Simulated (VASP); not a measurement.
# K (P4/mmm) in VASP: further runs

The runs below take K through single point, with r2SCAN.

All numbers are computed with VASP 6.6.1; they aren't measurements. Logs are shortened: lines on timing, memory, paths and dates and some standing lists are left out, and cuts for length are marked.

## (1) The cell of the first run

It takes space group P4/mmm (No. 123, tetragonal). Conventional cell: a = 3.683 Å, b = 3.683 Å, c = 5.589 Å, α = 90.00°, β = 90.00°, γ = 90.00°. K (site symmetry 4/mmm) has 4 K at 3.68 Å within 4.8 Å.

## (2) Single point, r2SCAN (75.82 Å³/atom)

Input file POSCAR:

```
K
1.0
    3.6829954578      0.0000000000      0.0000000000
    0.0000000000      3.6829954578      0.0000000000
    0.0000000000      0.0000000000      5.5893139068
K
1
Direct
    0.0000000000      0.0000000000      0.0000000000
```

Input file INCAR.step1:

```
PREC = Accurate ; ENCUT = 520
ISMEAR = 0 ; SIGMA = 0.15
LREAL = False ; LASPH = True
NELM = 100 ; NBANDS = 10
GGA = PE ; ALGO = Normal
EDIFF = 1E-4 ; LWAVE = True
LCHARG = False
```

Input file INCAR.step2:

```
PREC = Accurate ; ENCUT = 520
EDIFF = 1E-6 ; ISMEAR = 0
SIGMA = 0.15 ; LREAL = False
LASPH = True ; NELM = 100
ALGO = Normal ; ISIF = 2
LWAVE = False ; LCHARG = False
METAGGA = R2SCAN ; LMIXTAU = True
NBANDS = 10 ; ISTART = 1
```

Input file KPOINTS:

```
Automatic mesh
0
Gamma
  12 12 12
```

Potentials or basis: VASP PAW PBE potentials, release 64 (K_sv).

Launch:

```sh
> cat potpaw_PBE.64/K_sv/POTCAR > POTCAR
> cp INCAR.step1 INCAR
> mpirun -np 1 vasp_std > vasp.out
> cp INCAR.step2 INCAR
> mpirun -np 1 vasp_std > vasp.out
```

OUTCAR:

```text
PREC = Accurate
   ENCUT = 520
   EDIFF = 1E-6
   ISMEAR = 0
   LREAL = False
   LASPH = True
   NELM = 100
   ISIF = 2
   METAGGA = R2SCAN
   ISTART = 1

 ion  position               nearest neighbor table
   1  0.000  0.000  0.000-

  LATTYP: Found a simple tetragonal cell.
 ALAT       =     3.6829954578
 C/A-ratio  =     1.5176000000

  Lattice vectors:

 A1 = (   3.6829954578,   0.0000000000,   0.0000000000)
 A2 = (   0.0000000000,   3.6829954578,   0.0000000000)
 A3 = (   0.0000000000,   0.0000000000,   5.5893139068)

Analysis of symmetry for initial positions (statically):
=====================================================================
 Subroutine PRICEL returns:
 Original cell was already a primitive cell.

 Routine SETGRP: Setting up the symmetry group for a
 simple tetragonal supercell.

 Subroutine GETGRP returns: Found 16 space group operations
 (whereof 16 operations were pure point group operations)
 out of a pool of 16 trial point group operations.

The static configuration has the point symmetry D_4h.

Analysis of symmetry for dynamics (positions and initial velocities):
=====================================================================
 Subroutine PRICEL returns:
 Original cell was already a primitive cell.

 Routine SETGRP: Setting up the symmetry group for a
 simple tetragonal supercell.

 Subroutine GETGRP returns: Found 16 space group operations
 (whereof 16 operations were pure point group operations)
 out of a pool of 16 trial point group operations.

The dynamic configuration has the point symmetry D_4h.

 Subroutine INISYM returns: Found 16 space group operations
 (whereof 16 operations are pure point group operations),
 and found     1 'primitive' translations

----------------------------------------------------------------------------------------

                                     Primitive cell

  volume of cell :      75.8160

  direct lattice vectors                    reciprocal lattice vectors
     3.682995458  0.000000000  0.000000000     0.271518119  0.000000000  0.000000000
     0.000000000  3.682995458  0.000000000     0.000000000  0.271518119  0.000000000
     0.000000000  0.000000000  5.589313907     0.000000000  0.000000000  0.178912836

  length of vectors
     3.682995458  3.682995458  5.589313907     0.271518119  0.271518119  0.178912836

  position of ions in fractional coordinates (direct lattice)
     0.000000000  0.000000000  0.000000000

  ion indices of the primitive-cell ions
   primitive index   ion index
                 1           1

----------------------------------------------------------------------------------------

 KPOINTS: Automatic mesh

Automatic generation of k-mesh.
 Grid dimensions read from file:
 generate k-points for:   12   12   12

 Generating k-lattice:

  Cartesian coordinates                     Fractional coordinates (reciprocal lattice)
     0.022626510  0.000000000  0.000000000     0.083333333  0.000000000  0.000000000
     0.000000000  0.022626510  0.000000000     0.000000000  0.083333333  0.000000000
     0.000000000  0.000000000  0.014909403     0.000000000  0.000000000  0.083333333

  Length of vectors
     0.022626510  0.022626510  0.014909403

  Shift w.r.t. Gamma in fractional coordinates (k-lattice)
     0.000000000  0.000000000  0.000000000

 Subroutine IBZKPT returns following result:
 ===========================================

 Found    196 irreducible k-points:

 Following reciprocal coordinates:
            Coordinates               Weight
  0.000000  0.000000  0.000000      1.000000
  0.083333  0.000000  0.000000      4.000000
  0.166667  0.000000  0.000000      4.000000
  0.250000  0.000000  0.000000      4.000000
  0.333333  0.000000  0.000000      4.000000
  0.416667  0.000000  0.000000      4.000000
[... 16 lines left out ...]
  0.333333  0.333333  0.000000      4.000000
  0.416667  0.333333  0.000000      8.000000
 [... further k-points ...]
   k-points           NKPTS =    196   k-points in BZ     NKDIM =    196   number of bands    NBANDS=     10
   number of dos      NEDOS =    301   number of ions     NIONS =      1
   total plane-waves  NPLWV =  32928
   dimension x,y,z NGX =    28 NGY =   28 NGZ =   42
   dimension x,y,z NGXF=    56 NGYF=   56 NGZF=   84
   ions per type =               1
   NGX,Y,Z   is equivalent  to a cutoff of  12.64, 12.64, 12.49 a.u.
   NGXF,Y,Z  is equivalent  to a cutoff of  25.28, 25.28, 24.98 a.u.
 SYSTEM =  unknown system
   PREC   = accura    normal or accurate (medium, high low for compatibility)
   ISTART =      1    job   : 0-new  1-cont  2-samecut
   ICHARG =      0    charge: 1-file 2-atom 10-const
   ISPIN  =      1    spin polarized calculation?
   LNONCOLLINEAR =      F non collinear calculations
   LSORBIT =      F    spin-orbit coupling
   LASPH  =      T    aspherical Exc in radial PAW
   ENCUT  =  520.0 eV  38.22 Ry    6.18 a.u.   6.85  6.85 10.39*2*pi/ulx,y,z
   NELM   =    100;   NELMIN=  2; NELMDL=  0     # of ELM steps
   EDIFF  = 0.1E-05   stopping-criterion for ELM
   LREAL  =      F    real-space projection
   EDIFFG = 0.1E-04   stopping-criterion for IOM
   NSW    =      0    number of steps for IOM
   IBRION =     -1    ionic relax: 0-MD 1-quasi-New 2-CG
   NFREE  =      0    steps in history (QN), initial steepest desc. (CG)
   ISIF   =      2    stress and relaxation
   ISYM   =      2    0-nonsym 1-usesym 2-fastsym
   POTIM  = 0.5000    time-step for ionic-motion
   TEBEG  =    0.0;   TEEND  =   0.0 temperature during run
   PSTRESS=    0.0 pullay stress
   NELECT =       9.0000    total number of electrons
   NUPDOWN=      -1.0000    fix difference up-down
   EMIN   =  10.00;   EMAX   =-10.00  energy-range for DOS
   EFERMI =   0.00;   METHOD = LEGACY
   ISMEAR =     0;   SIGMA  =   0.15  broadening in eV -4-tet -1-fermi 0-gaus
   EFERMI_NEDOS =   21; number of points for ismear=-14 and -15
   IALGO  =     38    algorithm
   IMIX   =      4    mixing-type and parameters
     AMIX     =   0.40;   BMIX     =  1.00
     AMIX_MAG =   1.60;   BMIX_MAG =  1.00
  volume/ion in A,a.u.               =      75.82       511.63
  Fermi-wavevector in a.u.,A,eV,Ry     =   0.804579  1.520434  8.807696  0.647347
  Thomas-Fermi vector in A             =   1.912662
   LORBIT       =      0    0 simple, 1 ext, 2 COOP (PROOUT), +10 PAW based schemes
   METAGGA = R2SCAN    functional components
   LHFCALC =     F    Hartree Fock is set to
   AEXX    =    0.0000 exact exchange contribution
   IVDW    =     0    specifies the selected vdW correction
   LEPSILON=     F    determine dielectric tensor
   LRPA    =     F    only Hartree local field effects (RPA)
 non-spin polarized calculation
 Gauss-broadening in eV      SIGMA  =   0.15
  energy-cutoff  :      520.00
  volume of cell :       75.82
 maximum number of plane-waves:      2070
 NGX is ok and might be reduce to    28

 number of electron       8.9999997 magnetization

 Free energy of the ion-electron system (eV)
  ---------------------------------------------------
  ext. energy  EPLUGINS =         0.00000000
  ---------------------------------------------------
  free energy    TOTEN  =        -5.64070872 eV

  energy without entropy =       -5.63140521  energy(sigma->0) =       -5.63605697

 E-fermi :  -0.0368     XC(G=0):  -5.7774

 val. band max:       -0.0435103934   @ k =   0.4167   0.0833   0.0000
 cond. band min:      -0.0351517193   @ k =   0.3333   0.0000   0.4167
 fundamental gap:      0.0083586741
 Fermi energy:        -0.0368006894

 k-point     1 :       0.0000    0.0000    0.0000
  band No.  band energies     occupation
      1     -34.2148      2.00000
      2     -16.8807      2.00000
      3     -16.7867      2.00000
      4     -16.7867      2.00000
      5      -2.3604      2.00000
      6       1.8047      0.00000
      7       3.1288      0.00000
      8       3.2104      0.00000
      9       6.5412      0.00000
     10       6.5412      0.00000

 k-point     2 :       0.0833    0.0000    0.0000
  band No.  band energies     occupation
      1     -34.2129      2.00000
      2     -16.8780      2.00000
      3     -16.8100      2.00000
      4     -16.7846      2.00000
      5      -2.2612      2.00000
      6       1.8931      0.00000
      7       3.1172      0.00000
      8       3.2400      0.00000
      9       6.5052      0.00000
     10       6.5638      0.00000

 k-point     3 :       0.1667    0.0000    0.0000
  band No.  band energies     occupation
      1     -34.2077      2.00000
      2     -16.8730      2.00000
      3     -16.8706      2.00000
      4     -16.7791      2.00000
      5      -1.9694      2.00000
      6       2.1465      0.00000
      7       3.0785      0.00000
      8       3.2736      0.00000
      9       6.4380      0.00000
     10       6.6271      0.00000

 k-point     4 :       0.2500    0.0000    0.0000
  band No.  band energies     occupation
      1     -34.2007      2.00000
      2     -16.9575      2.00000
      3     -16.8605      2.00000
      4     -16.7714      2.00000
      5      -1.5001      2.00000
      6       2.5236      0.00000
      7       3.0098      0.00000
      8       3.1289      0.00000
      9       6.2624      0.00000
     10       6.4148      0.00000
[... 222 lines left out ...]
 k-point    22 :       0.5000    0.2500    0.0000
  band No.  band energies     occupation
      1     -34.1730      2.00000
      2     -17.0953      2.00000
      3     -16.9149      2.00000
      4     -16.8219      2.00000
      5       0.7979      0.00000
      6       1.8669      0.00000
      7       3.3512      0.00000
      8       4.3085      0.00000
      9       4.4912      0.00000
     10       4.8698      0.00000

 k-point    23 :       0.3333    0.3333    0.0000
  band No.  band energies     occupation
      1     -34.1730      2.00000
      2     -17.0095      2.00000
      3     -16.9993      2.00000
      4     -16.8222      2.00000
      5       0.2536      0.00619
      6       2.7790      0.00000
      7       3.5459      0.00000
      8       3.9133      0.00000
      9       4.5995      0.00000
     10       5.0473      0.00000

 k-point    24 :       0.4167    0.3333    0.0000
  band No.  band energies     occupation
      1     -34.1680      2.00000
      2     -17.0614      2.00000
      3     -16.9954      2.00000
      4     -16.8153      2.00000
      5       0.6705      0.00000
      6       2.6350      0.00000
      7       3.6691      0.00000
      8       4.0100      0.00000
      9       4.4787      0.00000
     10       4.9844      0.00000

 [... further k-points ...]

------------------------ aborting loop because EDIFF is reached ----------------------------------------

  FORCE on cell =-STRESS in cart. coord.  units (eV):
  Direction    XX          YY          ZZ          XY          YZ          ZX
  --------------------------------------------------------------------------------------
  -------------------------------------------------------------------------------------
  Total        1.0625957      1.0625957     -0.6285771      0.0000000      0.0000000     -0.0000000
  in kB       22.4552434     22.4552434    -13.2833699      0.0000000      0.0000000     -0.0000000
  external PRESSURE =      10.5423723 kB  Pullay stress =       0.0000000 kB

 VOLUME and BASIS-vectors are now :
 -----------------------------------------------------------------------------
  energy-cutoff  :      520.00
  volume of cell :       75.82
      direct lattice vectors                 reciprocal lattice vectors
     3.682995458  0.000000000  0.000000000     0.271518119  0.000000000  0.000000000
     0.000000000  3.682995458  0.000000000     0.000000000  0.271518119  0.000000000
     0.000000000  0.000000000  5.589313907     0.000000000  0.000000000  0.178912836

 POSITION                                       TOTAL-FORCE (eV/Angst)
 -----------------------------------------------------------------------------------
      0.00000      0.00000      0.00000         0.000000      0.000000      0.000000
 -----------------------------------------------------------------------------------
    total drift:                               -0.000000     -0.000000     -0.000000

  FREE ENERGIE OF THE ION-ELECTRON SYSTEM (eV)
  ---------------------------------------------------
  free  energy   TOTEN  =        -5.6407087214 eV

  energy  without entropy=       -5.6314052124  energy(sigma->0) =       -5.63605697
```

Wall time 7.1 min (1 thread of Intel Xeon Platinum 8488C (Sapphire Rapids), shared host); peak memory 0.28 GiB.

Results:

| Property | Result |
| --- | --- |
| Free energy | -5.6407 eV |
| Pressure | 1.1 GPa |
| Band gap on the k mesh | zero (an odd number of electrons rules out a gap without spin polarisation) |

Stress tensor (GPa, compression positive):
```
 2.25  0.00  0.00
 0.00  2.25  0.00
 0.00  0.00 -1.33
```

Levels at points of the mesh, in eV from the Fermi level:
| k point | band 2 | band 3 | band 4 | band 5 | band 6 | band 7 |
| --- | --- | --- | --- | --- | --- | --- |
| (0.00, 0.00, 0.00) | -16.84 | -16.75 | -16.75 | -2.32 | 1.84 | 3.17 |
| (0.50, 0.00, 0.00) | -17.09 | -16.80 | -16.72 | 0.66 | 0.94 | 2.86 |
| (0.50, 0.50, 0.00) | -17.03 | -17.03 | -16.77 | 0.95 | 4.05 | 4.05 |
| (0.00, 0.00, 0.50) | -16.85 | -16.75 | -16.75 | -1.27 | -0.56 | 3.30 |
| (0.50, 0.00, 0.50) | -17.08 | -16.81 | -16.72 | 1.20 | 1.64 | 1.98 |
| (0.50, 0.50, 0.50) | -17.03 | -17.03 | -16.77 | 1.19 | 3.21 | 3.21 |

Caveat: the PAW data sets were made with another functional, which shifts forces and pressure a little.

(Part 1 of 2 ends here.)

The gap in the log of VASP goes by the Fermi energy; the results here count the filled bands.